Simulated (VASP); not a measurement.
# Ag in VASP: single point with PBE

Aim: the single point of Ag with PBE.

Everything below comes from runs of VASP 6.6.1. Logs are shortened: lines on timing, memory, paths and dates and some standing lists are left out, and cuts for length are marked.

## 1. The cell of the first run

The cell holds a slab with vacuum, 4 atoms: a = 2.936 Å, b = 2.936 Å, c = 29.083 Å, α = 90.00°, β = 90.00°, γ = 120.00°.

## 2. Single point, PBE

File INCAR:

```
PREC = Accurate ; ENCUT = 400
EDIFF = 1E-6 ; ISMEAR = 1
SIGMA = 0.1 ; LREAL = False
LASPH = True ; NELM = 120
ALGO = Normal ; ISIF = 2
LWAVE = False ; LCHARG = False
LDIPOL = True ; IDIPOL = 3
DIPOL = 0.5 0.5 0.657 ; GGA = PE
NBANDS = 30 ; GGA_COMPAT = False
NELMDL = -8
```

File KPOINTS:

```
Automatic mesh
0
Gamma
  15 15 1
```

File POSCAR:

```
Ag
1.0
    2.9363250393      0.0000000000      0.0000000000
   -1.4681625197      2.5429320778      0.0000000000
    0.0000000000      0.0000000000     29.0832171343
Ag
4
Direct
    0.6666666667      0.3333333333      0.5347885438
    0.3333333333      0.6666666667      0.6163918903
    0.0000000000      1.0000000000      0.6986559870
    0.6666666667      0.3333333333      0.7800912466
```

Potentials or basis: VASP PAW PBE potentials, release 64 (Ag).

Launch:

```sh
$ cat potpaw_PBE.64/Ag/POTCAR > POTCAR
$ mpirun -np 1 vasp_std > vasp.out
```

OUTCAR:

```text
PREC = Accurate
   ENCUT = 400
   EDIFF = 1E-6
   ISMEAR = 1
   LREAL = False
   LASPH = True
   NELM = 120
   ISIF = 2
   GGA = PE
   NELMDL = -8

 ion  position               nearest neighbor table
   1  0.667  0.333  0.535-   2 2.92   2 2.92   2 2.92
   2  0.333  0.667  0.616-   1 2.92   1 2.92   1 2.92   3 2.93   3 2.93   3 2.93
   3  0.000  0.000  0.699-   4 2.91   4 2.91   4 2.91   2 2.93   2 2.93   2 2.93
   4  0.667  0.333  0.780-   3 2.91   3 2.91   3 2.91

  LATTYP: Found a hexagonal cell.
 ALAT       =     2.9363250393
 C/A-ratio  =     9.9046313828

  Lattice vectors:

 A1 = (   2.9363250393,   0.0000000000,   0.0000000000)
 A2 = (  -1.4681625197,   2.5429320778,   0.0000000000)
 A3 = (   0.0000000000,   0.0000000000,  29.0832171343)

Analysis of symmetry for initial positions (statically):
=====================================================================
 Subroutine PRICEL returns:
 Original cell was already a primitive cell.

 Routine SETGRP: Setting up the symmetry group for a
 hexagonal supercell.

 Subroutine GETGRP returns: Found  6 space group operations
 (whereof  6 operations were pure point group operations)
 out of a pool of 24 trial point group operations.

The static configuration has the point symmetry C_3v.

Analysis of symmetry for dynamics (positions and initial velocities):
=====================================================================
 Subroutine PRICEL returns:
 Original cell was already a primitive cell.

 Routine SETGRP: Setting up the symmetry group for a
 hexagonal supercell.

 Subroutine GETGRP returns: Found  6 space group operations
 (whereof  6 operations were pure point group operations)
 out of a pool of 24 trial point group operations.

The dynamic configuration has the point symmetry C_3v.

 Subroutine INISYM returns: Found  6 space group operations
 (whereof  6 operations are pure point group operations),
 and found     1 'primitive' translations

----------------------------------------------------------------------------------------

                                     Primitive cell

  volume of cell :     217.1608

  direct lattice vectors                    reciprocal lattice vectors
     2.936325039  0.000000000  0.000000000     0.340561752  0.196623419  0.000000000
    -1.468162520  2.542932078  0.000000000     0.000000000  0.393246838  0.000000000
     0.000000000  0.000000000 29.083217134     0.000000000  0.000000000  0.034384092

  length of vectors
     2.936325039  2.936325039 29.083217134     0.393246838  0.393246838  0.034384092
[... 94 lines left out ...]
   TEBEG  =    0.0;   TEEND  =   0.0 temperature during run
   PSTRESS=    0.0 pullay stress
   NELECT =      44.0000    total number of electrons
   NUPDOWN=      -1.0000    fix difference up-down
   EMIN   =  10.00;   EMAX   =-10.00  energy-range for DOS
   EFERMI =   0.00;   METHOD = LEGACY
   ISMEAR =     1;   SIGMA  =   0.10  broadening in eV -4-tet -1-fermi 0-gaus
   EFERMI_NEDOS =   21; number of points for ismear=-14 and -15
   IALGO  =     38    algorithm
   IMIX   =      4    mixing-type and parameters
     AMIX     =   0.40;   BMIX     =  1.00
     AMIX_MAG =   1.60;   BMIX_MAG =  1.00
  volume/ion in A,a.u.               =      54.29       366.37
  Fermi-wavevector in a.u.,A,eV,Ry     =   0.961535  1.817038 12.579271  0.924550
  Thomas-Fermi vector in A             =   2.090916
   LORBIT       =      0    0 simple, 1 ext, 2 COOP (PROOUT), +10 PAW based schemes
   GGA     = PE    functional components
   LHFCALC =     F    Hartree Fock is set to
   AEXX    =    0.0000 exact exchange contribution
   IVDW    =     0    specifies the selected vdW correction
   LEPSILON=     F    determine dielectric tensor
   LRPA    =     F    only Hartree local field effects (RPA)
 non-spin polarized calculation
 Methfessel and Paxton  Order N= 1 SIGMA  =   0.10
  energy-cutoff  :      400.00
  volume of cell :      217.16
 maximum number of plane-waves:      3974
 NGX is ok and might be reduce to    20

 dipolmoment           0.000000      0.000000      0.000197 electrons x Angstroem

 number of electron      44.0000015 magnetization

 dipolmoment           0.000000      0.000000     -0.000095 electrons x Angstroem

 Free energy of the ion-electron system (eV)
  ---------------------------------------------------
  ext. energy  EPLUGINS =         0.00000000
  ---------------------------------------------------
  free energy    TOTEN  =       -10.17057119 eV

  energy without entropy =      -10.16804441  energy(sigma->0) =      -10.16972893

 E-fermi :  -0.3355     XC(G=0):  -4.5080

 val. band max:       -0.3981117926   @ k =   0.4000   0.0667   0.0000
 cond. band min:      -0.3283206943   @ k =   0.2000   0.2000   0.0000
 fundamental gap:      0.0697910984
 Fermi energy:        -0.3354987998

 k-point     1 :       0.0000    0.0000    0.0000
  band No.  band energies     occupation
      1      -7.5512      2.00000
      2      -6.6859      2.00000
      3      -6.3894      2.00000
      4      -6.2302      2.00000
      5      -5.0872      2.00000
      6      -5.0872      2.00000
[... 781 lines left out ...]
     29       6.6340      0.00000
     30       7.4979      0.00000

 [... further k-points ...]

------------------------ aborting loop because EDIFF is reached ----------------------------------------

 vacuum level on the upper side and lower side of the slab       (xc-potential included)        -0.060        -0.054

  FORCE on cell =-STRESS in cart. coord.  units (eV):
  Direction    XX          YY          ZZ          XY          YZ          ZX
  --------------------------------------------------------------------------------------
  -------------------------------------------------------------------------------------
  Total       -1.1559622     -1.1559622     -0.2527098      0.0000000      0.0000000     -0.0000000
  in kB       -8.5285044     -8.5285044     -1.8644524      0.0000000      0.0000000     -0.0000000
  external PRESSURE =      -6.3071538 kB  Pullay stress =       0.0000000 kB

 VOLUME and BASIS-vectors are now :
 -----------------------------------------------------------------------------
  energy-cutoff  :      400.00
  volume of cell :      217.16
      direct lattice vectors                 reciprocal lattice vectors
     2.936325039  0.000000000  0.000000000     0.340561752  0.196623419  0.000000000
    -1.468162520  2.542932078  0.000000000     0.000000000  0.393246838  0.000000000
     0.000000000  0.000000000 29.083217134     0.000000000  0.000000000  0.034384092

 POSITION                                       TOTAL-FORCE (eV/Angst)
 -----------------------------------------------------------------------------------
      1.46816      0.84764     15.55337        -0.000000      0.000000      0.015073
     -0.00000      1.69529     17.92666        -0.000000     -0.000000     -0.005681
      0.00000      0.00000     20.31916         0.000000     -0.000000     -0.008279
      1.46816      0.84764     22.68756         0.000000      0.000000     -0.001112
 -----------------------------------------------------------------------------------
    total drift:                                0.000000     -0.000000     -0.000069

  FREE ENERGIE OF THE ION-ELECTRON SYSTEM (eV)
  ---------------------------------------------------
  free  energy   TOTEN  =       -10.1705711929 eV

  energy  without entropy=      -10.1680444053  energy(sigma->0) =      -10.16972893

 vacuum level on the upper side and lower side of the slab         3.974         3.978
```

OSZICAR:

```text
N       E                     dE             d eps       ncg     rms          rms(c)
DAV:   1     0.233345116860E+03    0.23335E+03   -0.17063E+04  1658   0.996E+02
DAV:   2    -0.393919817303E+01   -0.23728E+03   -0.22517E+03  1888   0.238E+02
DAV:   3    -0.109310946546E+02   -0.69919E+01   -0.69121E+01  1832   0.431E+01
[... 18 lines left out ...]
DAV:  22    -0.101705586939E+02   -0.10899E-04   -0.21183E-07  1292   0.244E-03    0.686E-04
DAV:  23    -0.101705665837E+02   -0.78898E-05   -0.15690E-07  1246   0.131E-03    0.449E-04
DAV:  24    -0.101705696565E+02   -0.30728E-05   -0.55593E-08  1268   0.913E-04    0.256E-04
DAV:  25    -0.101705706717E+02   -0.10152E-05   -0.10243E-08  1110   0.313E-04    0.175E-04
DAV:  26    -0.101705711929E+02   -0.52115E-06   -0.78444E-09  1014   0.401E-04
   1 F= -.10170571E+02 E0= -.10169729E+02  d E =-.252679E-02
```

stdout:

```text
POSCAR found type information on POSCAR Ag
 POSCAR found :  1 types and       4 ions
 scaLAPACK will be used
 LDA part: xc-table for (Slater+PW92), standard interpolation
 POSCAR, INCAR and KPOINTS ok, starting setup
 FFT: planning ... GRIDC
 FFT: planning ... GRID_SOFT
 FFT: planning ... GRID
 WAVECAR not read
 entering main loop
```

Run time: 3.3 min. Hardware: 1 thread of Intel Xeon 8481C, shared host; peak memory 0.3 GiB.

What came out:

```yaml
Free_energy: -10.1706 eV
Largest_force: 0.015 eV/Å
Band_gap_on_the_k_mesh: zero (bands 22 and 23 overlap by 6.38 eV)
```

Forces on the atoms (eV/Å):
```
Ag   0.000  0.000  0.015
Ag   0.000  0.000 -0.006
Ag   0.000  0.000 -0.008
Ag   0.000  0.000 -0.001
```

The gap in the log of VASP goes by the Fermi energy; the results here count the filled bands.